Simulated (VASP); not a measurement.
# Sn (I4_1/amd) in VASP: notebook

Runs on Sn. Level: PBE. Tasks: relaxation of cell and atoms.

Everything below comes from runs of VASP 6.6.1. Logs are shortened: lines on timing, memory, paths and dates and some standing lists are left out, and cuts for length are marked.

## (1) The cell of the first run

Symmetry: I4_1/amd, No. 141, tetragonal system. The conventional cell has a = 5.839 Å, b = 5.839 Å, c = 3.188 Å, α = 90.00°, β = 90.00°, γ = 90.00°. Within 4.0 Å of Sn (site symmetry -4m2) lie 10 Sn at 3.03 to 3.77 Å.

## (2) Relaxation of cell and atoms, PBE, target pressure 20 GPa, at which the enthalpy is minimised

Contents of INCAR:

```
SYSTEM = Sn
PREC     = Accurate       ! precision mode
ENCUT    = 600            ! plane-wave cutoff, eV
EDIFF    = 1E-6           ! SCF threshold, eV
ISMEAR   = -1             ! smearing method
SIGMA    = 0.1            ! smearing width, eV
LREAL    = .FALSE.        ! projectors in reciprocal space
LASPH    = .TRUE.         ! aspherical terms in the spheres
NELM     = 100            ! most SCF steps
ALGO     = Normal         ! electronic algorithm
ISIF     = 3              ! what is computed and relaxed
LWAVE    = .FALSE.        ! write WAVECAR
LCHARG   = .FALSE.        ! write CHGCAR
GGA      = PE             ! functional
IBRION   = 2              ! ionic algorithm
NSW      = 80             ! ionic steps
EDIFFG   = -0.01          ! ionic threshold
PSTRESS  = 200.0
```

Contents of KPOINTS:

```
regular mesh
0
G
  10 10 10
  0 0 0
```

Contents of POSCAR:

```
Sn
1.0
   -2.9196400000      2.9196400000      1.5938000000
    2.9196400000     -2.9196400000      1.5938000000
    2.9196400000      2.9196400000     -1.5938000000
Sn
2
Direct
    0.0000000000      0.0000000000      0.0000000000
    0.7500000000      0.2500000000      0.5000000000
```

Potentials or basis: VASP PAW PBE potentials, release 64 (Sn_d).

Launch:

```sh
$ cat potpaw_PBE.64/Sn_d/POTCAR > POTCAR
$ mpirun -np 1 vasp_std > vasp.out
```

OUTCAR:

```text
SYSTEM = Sn
   PREC = Accurate
   ENCUT = 600
   EDIFF = 1E-6
   ISMEAR = -1
   LREAL = .FALSE.
   LASPH = .TRUE.
   NELM = 100
   ISIF = 3
   GGA = PE
   IBRION = 2
   NSW = 80
   EDIFFG = -0.01
   PSTRESS = 200.0

 ion  position               nearest neighbor table
   1  0.000  0.000  0.000-   2 3.03   2 3.03   2 3.03   2 3.03
   2  0.750  0.250  0.500-   1 3.03   1 3.03   1 3.03   1 3.03

  LATTYP: Found a body centered tetragonal cell.
 ALAT       =     5.8392800000
 C/A-ratio  =     0.5458892192

  Lattice vectors:

 A1 = (  -2.9196400000,   2.9196400000,   1.5938000000)
 A2 = (   2.9196400000,  -2.9196400000,   1.5938000000)
 A3 = (   2.9196400000,   2.9196400000,  -1.5938000000)

Analysis of symmetry for initial positions (statically):
=====================================================================
 Subroutine PRICEL returns:
 Original cell was already a primitive cell.

 Routine SETGRP: Setting up the symmetry group for a
 body centered tetragonal supercell.

 Subroutine GETGRP returns: Found 16 space group operations
 (whereof  8 operations were pure point group operations)
 out of a pool of 16 trial point group operations.

The static configuration has the point symmetry D_2d.
 The point group associated with its full space group is D_4h.

Analysis of symmetry for dynamics (positions and initial velocities):
=====================================================================
 Subroutine PRICEL returns:
 Original cell was already a primitive cell.

 Routine SETGRP: Setting up the symmetry group for a
 body centered tetragonal supercell.

 Subroutine GETGRP returns: Found 16 space group operations
 (whereof  8 operations were pure point group operations)
 out of a pool of 16 trial point group operations.

The dynamic configuration has the point symmetry D_2d.
 The point group associated with its full space group is D_4h.

 Subroutine INISYM returns: Found 16 space group operations
 (whereof  8 operations are pure point group operations),
 and found     1 'primitive' translations

----------------------------------------------------------------------------------------

                                     Primitive cell

  volume of cell :      54.3441

  direct lattice vectors                    reciprocal lattice vectors
    -2.919640000  2.919640000  1.593800000     0.000000000  0.171253990  0.313715648
     2.919640000 -2.919640000  1.593800000     0.171253990  0.000000000  0.313715648
     2.919640000  2.919640000 -1.593800000     0.171253990  0.171253990  0.000000000

  length of vectors
     4.425922943  4.425922943  4.425922943     0.357414937  0.357414937  0.242189716

  position of ions in fractional coordinates (direct lattice)
     0.000000000  0.000000000  0.000000000
     0.750000000  0.250000000  0.500000000

  ion indices of the primitive-cell ions
   primitive index   ion index
                 1           1
                 2           2

----------------------------------------------------------------------------------------

 KPOINTS: regular mesh

Automatic generation of k-mesh.
 Grid dimensions read from file:
 generate k-points for:   10   10   10

 Generating k-lattice:

  Cartesian coordinates                     Fractional coordinates (reciprocal lattice)
     0.000000000  0.017125399  0.031371565     0.100000000 -0.000000000  0.000000000
     0.017125399  0.000000000  0.031371565    -0.000000000  0.100000000  0.000000000
     0.017125399  0.017125399  0.000000000     0.000000000  0.000000000  0.100000000

  Length of vectors
     0.035741494  0.035741494  0.024218972

  Shift w.r.t. Gamma in fractional coordinates (k-lattice)
     0.000000000  0.000000000  0.000000000

 Subroutine IBZKPT returns following result:
 ===========================================

 Found    102 irreducible k-points:

 Following reciprocal coordinates:
            Coordinates               Weight
  0.000000  0.000000  0.000000      1.000000
  0.100000 -0.000000  0.000000      8.000000
  0.200000 -0.000000  0.000000      8.000000
  0.300000  0.000000  0.000000      8.000000
  0.400000 -0.000000  0.000000      8.000000
  0.500000  0.000000 -0.000000      4.000000
[... 16 lines left out ...]
  0.300000  0.300000  0.000000      8.000000
  0.400000  0.300000  0.000000     16.000000
 [... further k-points ...]
   k-points           NKPTS =    102   k-points in BZ     NKDIM =    102   number of bands    NBANDS=     18
   number of dos      NEDOS =    301   number of ions     NIONS =      2
   total plane-waves  NPLWV =  46656
   dimension x,y,z NGX =    36 NGY =   36 NGZ =   36
   dimension x,y,z NGXF=    72 NGYF=   72 NGZF=   72
   ions per type =               2
   NGX,Y,Z   is equivalent  to a cutoff of  13.52, 13.52, 13.52 a.u.
   NGXF,Y,Z  is equivalent  to a cutoff of  27.04, 27.04, 27.04 a.u.
 SYSTEM =  Sn
   PREC   = accura    normal or accurate (medium, high low for compatibility)
   ISTART =      0    job   : 0-new  1-cont  2-samecut
   ICHARG =      2    charge: 1-file 2-atom 10-const
   ISPIN  =      1    spin polarized calculation?
   LNONCOLLINEAR =      F non collinear calculations
   LSORBIT =      F    spin-orbit coupling
   LASPH  =      T    aspherical Exc in radial PAW
   ENCUT  =  600.0 eV  44.10 Ry    6.64 a.u.   8.84  8.84  8.84*2*pi/ulx,y,z
   NELM   =    100;   NELMIN=  2; NELMDL= -5     # of ELM steps
   EDIFF  = 0.1E-05   stopping-criterion for ELM
   LREAL  =      F    real-space projection
   EDIFFG = -.1E-01   stopping-criterion for IOM
   NSW    =     80    number of steps for IOM
   IBRION =      2    ionic relax: 0-MD 1-quasi-New 2-CG
   NFREE  =      1    steps in history (QN), initial steepest desc. (CG)
   ISIF   =      3    stress and relaxation
   ISYM   =      2    0-nonsym 1-usesym 2-fastsym
   POTIM  = 0.5000    time-step for ionic-motion
   TEBEG  =    0.0;   TEEND  =   0.0 temperature during run
   PSTRESS=  200.0 pullay stress
   NELECT =      28.0000    total number of electrons
   NUPDOWN=      -1.0000    fix difference up-down
   EMIN   =  10.00;   EMAX   =-10.00  energy-range for DOS
   EFERMI =   0.00;   METHOD = LEGACY
   ISMEAR =    -1;   SIGMA  =   0.10  broadening in eV -4-tet -1-fermi 0-gaus
   EFERMI_NEDOS =   21; number of points for ismear=-14 and -15
   IALGO  =     38    algorithm
   IMIX   =      4    mixing-type and parameters
     AMIX     =   0.40;   BMIX     =  1.00
     AMIX_MAG =   1.60;   BMIX_MAG =  1.00
  volume/ion in A,a.u.               =      27.17       183.37
  Fermi-wavevector in a.u.,A,eV,Ry     =   1.312432  2.480136 23.435721  1.722477
  Thomas-Fermi vector in A             =   2.442824
   LORBIT       =      0    0 simple, 1 ext, 2 COOP (PROOUT), +10 PAW based schemes
   GGA     = PE    functional components
   LHFCALC =     F    Hartree Fock is set to
   AEXX    =    0.0000 exact exchange contribution
   IVDW    =     0    specifies the selected vdW correction
   LEPSILON=     F    determine dielectric tensor
   LRPA    =     F    only Hartree local field effects (RPA)
 conjugate gradient relaxation of ions
 non-spin polarized calculation
  energy-cutoff  :      600.00
  volume of cell :       54.34
 maximum number of plane-waves:      1838
   NGX = 17   NGY = 17   NGZ = 17

--------------------------------------- Ionic step        1  -------------------------------------------

 number of electron      27.9999999 magnetization

 Free energy of the ion-electron system (eV)
  ---------------------------------------------------
  ext. energy  EPLUGINS =         0.00000000
  ---------------------------------------------------
  free energy    TOTEN  =        -7.60738967 eV

  energy without entropy =       -7.57667152  energy(sigma->0) =       -7.59203060

 E-fermi :   7.9911     XC(G=0): -10.2986

 val. band max:        7.9829919309   @ k =  -0.3000   0.5000   0.3000
 cond. band min:       7.9915995195   @ k =   0.2000   0.1000   0.0000
 fundamental gap:      0.0086075886
 Fermi energy:         7.9911018798

 k-point     1 :       0.0000    0.0000    0.0000
  band No.  band energies     occupation
      1     -13.6952      2.00000
      2     -13.6096      2.00000
      3     -13.5692      2.00000
      4     -13.5550      2.00000
      5     -13.4089      2.00000
      6     -13.4089      2.00000
[... 10 lines left out ...]
     17      14.1993      0.00000
     18      14.7681      0.00000
[... 466 lines left out ...]
      2     -13.5504      2.00000
      3     -13.5229      2.00000
      4     -13.4950      2.00000
      5     -13.4550      2.00000
      6     -13.3981      2.00000
[... 10 lines left out ...]
     17      12.7408      0.00000
     18      13.3480      0.00000

 [... further k-points ...]

------------------------ aborting loop because EDIFF is reached ----------------------------------------

  FORCE on cell =-STRESS in cart. coord.  units (eV):
  Direction    XX          YY          ZZ          XY          YZ          ZX
  --------------------------------------------------------------------------------------
  -------------------------------------------------------------------------------------
  Total        0.9280712      0.9280712      0.5842013      0.0000000      0.0000000      0.0000000
  in kB       27.3614719     27.3614719     17.2234707      0.0000000      0.0000000      0.0000000
  external PRESSURE =    -176.0178618 kB  Pullay stress =     200.0000000 kB
[... 93 lines left out ...]
  FREE ENERGIE OF THE ION-ELECTRON SYSTEM (eV)
  ---------------------------------------------------
  free  energy   TOTEN  =        -7.1065577778 eV

  energy  without entropy=       -7.0820928387  energy(sigma->0) =       -7.09432531

  enthalpy is  TOTEN    =        -1.4273032198 eV   P V=        5.6792545581

[... ionic steps 4 to 8 ...]

--------------------------------------- Ionic step        9  -------------------------------------------

 number of electron      28.0000008 magnetization

------------------------ aborting loop because EDIFF is reached ----------------------------------------

  FORCE on cell =-STRESS in cart. coord.  units (eV):
  Direction    XX          YY          ZZ          XY          YZ          ZX
  --------------------------------------------------------------------------------------
  -------------------------------------------------------------------------------------
  Total        5.6228123      5.6228123      5.6192042      0.0000000     -0.0000000      0.0000000
  in kB      200.9281526    200.9281526    200.7992213      0.0000000     -0.0000000      0.0000000
  external PRESSURE =       0.8851755 kB  Pullay stress =     200.0000000 kB
[... 61 lines left out ...]
  enthalpy is  TOTEN    =        -1.4323110146 eV   P V=        5.6064186418

--------------------------------------- Ionic step       11  -------------------------------------------

 number of electron      28.0000008 magnetization

 Free energy of the ion-electron system (eV)
  ---------------------------------------------------
  ext. energy  EPLUGINS =         0.00000000
  ---------------------------------------------------
  free energy    TOTEN  =        -7.03261630 eV

  energy without entropy =       -7.00767144  energy(sigma->0) =       -7.02014387

 E-fermi :  10.6137     XC(G=0): -11.2341

 val. band max:       10.5973997917   @ k =  -0.2000   0.5000   0.1000
 cond. band min:      10.6285505799   @ k =  -0.1000   0.5000   0.1000
 fundamental gap:      0.0311507882
 Fermi energy:        10.6137449948

 k-point     1 :       0.0000    0.0000    0.0000
  band No.  band energies     occupation
      1     -11.4689      2.00000
      2     -11.3372      2.00000
      3     -11.2788      2.00000
      4     -11.2612      2.00000
      5     -10.9617      2.00000
      6     -10.9617      2.00000
[... 10 lines left out ...]
     17      17.6413      0.00000
     18      19.0635      0.00000
[... 466 lines left out ...]
      2     -11.2240      2.00000
      3     -11.1772      2.00000
      4     -11.1231      2.00000
      5     -11.0685      2.00000
      6     -10.9678      2.00000
[... 10 lines left out ...]
     17      16.0531      0.00000
     18      16.8014      0.00000

 [... further k-points ...]

------------------------ aborting loop because EDIFF is reached ----------------------------------------

  FORCE on cell =-STRESS in cart. coord.  units (eV):
  Direction    XX          YY          ZZ          XY          YZ          ZX
  --------------------------------------------------------------------------------------
  -------------------------------------------------------------------------------------
  Total        5.6166770      5.6166770      5.6113274      0.0000000     -0.0000000      0.0000000
  in kB      200.5853765    200.5853765    200.3943310      0.0000000     -0.0000000      0.0000000
  external PRESSURE =       0.5216947 kB  Pullay stress =     200.0000000 kB
[... 17 lines left out ...]
  FREE ENERGIE OF THE ION-ELECTRON SYSTEM (eV)
  ---------------------------------------------------
  free  energy   TOTEN  =        -7.0326162988 eV

  energy  without entropy=       -7.0076714446  energy(sigma->0) =       -7.02014387

  enthalpy is  TOTEN    =        -1.4323307207 eV   P V=        5.6002855782

 reached required accuracy - stopping structural energy minimisation
```

Run time: 16 min. Hardware: 1 thread of Intel Xeon 8259CL, shared host; peak memory 0.28 GiB.

What came out:

```yaml
Free_energy: -7.0326 eV
Relaxed_volume: 22.43 Å³/atom
Relaxed_cell: a = 4.165 Å, b = 4.165 Å, c = 4.165 Å, α = 97.26°, β = 97.26°, γ = 138.35°
Space_group_after_relaxing_to_0.1_Å: I4_1/amd (No. 141)
Energy_change_on_relaxing_the_run_minimises_the_enthalpy: +287.4 meV/atom
Ionic_steps: 11
Pressure_after_relaxing: 20.1 GPa
Band_gap_on_the_k_mesh: zero (bands 14 and 15 overlap by 4.70 eV)
```

Step by step:
| step | energy change (eV) | largest force (eV/Å) | pressure (GPa) | volume (Å³) |
| --- | --- | --- | --- | --- |
| 1 | 0.0000 | 0.0000 | 2.40 | 54.34 |
| 2 | 3.6290 | 0.0000 | 84.20 | 34.08 |
| 3 | 0.5008 | 0.0000 | 18.29 | 45.50 |
| 4 | 0.5517 | 0.0000 | 19.42 | 45.06 |
| 5 | 0.5792 | 0.0000 | 20.09 | 44.84 |
| 6 | 0.5782 | 0.0000 | 20.09 | 44.84 |
| 7 | 0.5782 | 0.0000 | 20.09 | 44.84 |
| 8 | 0.5782 | 0.0000 | 20.09 | 44.84 |
| 9 | 0.5782 | 0.0000 | 20.09 | 44.84 |
| 10 | 0.5687 | 0.0000 | 19.88 | 44.91 |
| 11 | 0.5748 | 0.0000 | 20.05 | 44.86 |

Final structure:
```
CELL_PARAMETERS angstrom
-2.75240 2.75240 1.48050
2.75240 -2.75240 1.48050
2.75240 2.75240 -1.48050
ATOMIC_POSITIONS crystal
Sn 0.00000 0.00000 0.00000
Sn 0.75000 0.25000 0.50000
```

Caveat: the cell is relaxed towards a set pressure, so the run minimises the enthalpy, not the energy; the volume moved by over 15 % at a fixed basis, so the end points are rough; spin-orbit coupling is left out, which moves the levels of the heavy elements.

(Continued in part 2 of 2.)

The gap in the log of VASP goes by the Fermi energy; the results here count the filled bands.